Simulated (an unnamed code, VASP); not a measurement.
# One calculation of LaYO, two programs

Contents of INCAR:

```
  PREC = Accurate
  ENCUT = 600
  EDIFF = 1E-7
  ISMEAR = 0
  SIGMA = 0.1
  LREAL = False
  LASPH = True
  NELM = 200
  ALGO = Normal
  ISIF = 3
  LWAVE = False
  LCHARG = False
  GGA = PE
  IBRION = 2
  NSW = 90
  EDIFFG = -0.04
  GGA_COMPAT = False
  NELMIN = 4
  LMAXMIX = 6
```

File KPOINTS:

```
Automatic mesh
0
Gamma
  6 6 4
```

Contents of POSCAR:

```
LaYO
1.0
    4.1076911100      0.0000000000      0.0000000000
   -2.0538455500      3.5573648500      0.0000000000
    0.0000000000      0.0000000000      3.9729970200
La Y O
1 1 1
Direct
    0.0000000000      0.0000000000      0.5000000000
    0.6666666700      0.3333333300      0.0000000000
    0.3333333300      0.6666666700      0.0000000000
```

Input for the unnamed code:

```yaml
crystal:
  lattice:
    - [4.10769111, 0.0, 0.0]
    - [-2.05384555, 3.55736485, 0.0]
    - [0.0, 0.0, 3.97299702]
  atoms:
    - { symbol: La, position: [0.0, 0.0, 0.5] }
    - { symbol: "Y", position: [0.66666667, 0.33333333, 0.0] }
    - { symbol: O, position: [0.33333333, 0.66666667, 0.0] }
basis:
  ecutwfc: 420
kpoints:
  mp_grid: { grid: [6, 6, 4] }
hamiltonian:
  xc: pbe
scf:
  occupations: { method: gaussian, width: 0.1 }
  lower_state_search: "off"
output:
  forces: true
  stress: true
  eigenvalues: true
relax:
  adjacent_minimum: "off"
  f_tol: 0.04
  max_steps: 70
  cell: { stress_tol: 0.4 }
```

Change from the starting cell: species swapped into the ErNiAs type (P-6m2, No. 187).

Alike in both runs: task relaxation of cell and atoms; functional PBE; k mesh 6 × 6 × 4; occupations gaussian, width 0.1 eV; no spin polarisation.

|  | VASP | unnamed code |
| --- | --- | --- |
| version | VASP 6.6.1 | unnamed code |
| potentials or method | VASP PAW PBE potentials, release 64 (La, Y_sv, O), cutoff 600 eV | scalar-relativistic, plane waves, PAW |
| valence electrons in the cell | 28 | 28 |

|  | VASP | unnamed code | unnamed code less VASP |
| --- | --- | --- | --- |
| gap on the k mesh at the Fermi level, each at its own relaxed structure (eV) | none | none | - |
| relaxed volume (Å³/atom) | 24.99 | 28.71 | +3.725 |
| relaxed cell length with the largest relative difference (Å) | 6.066 | 7.123 | +1.0572 |

A gap of «none» marks a metal or a gap that the smearing closes. One of these differences is far larger than is usual between the two programs; its cause wasn't traced.

The k mesh is coarse, so the values compare programs but aren't converged. Spin-orbit coupling is off throughout. Noted on VASP's run: the volume moved by over 15 %.

Run times:

- unnamed code: 38 s of wall time on 1 thread of an Intel Xeon Platinum 8559C (Emerald Rapids), started by `dft run input.yaml --threads 1 --pin off --max-ram 2560MiB --backend cpu --events-out ev --progress --plain --runs-dir out`.

Each time is that of a single run on a shared host, so it is rough. The unnamed code's time covers its whole relaxation, of 21 steps. The unnamed code was a development build. These times show the scale of the cost.
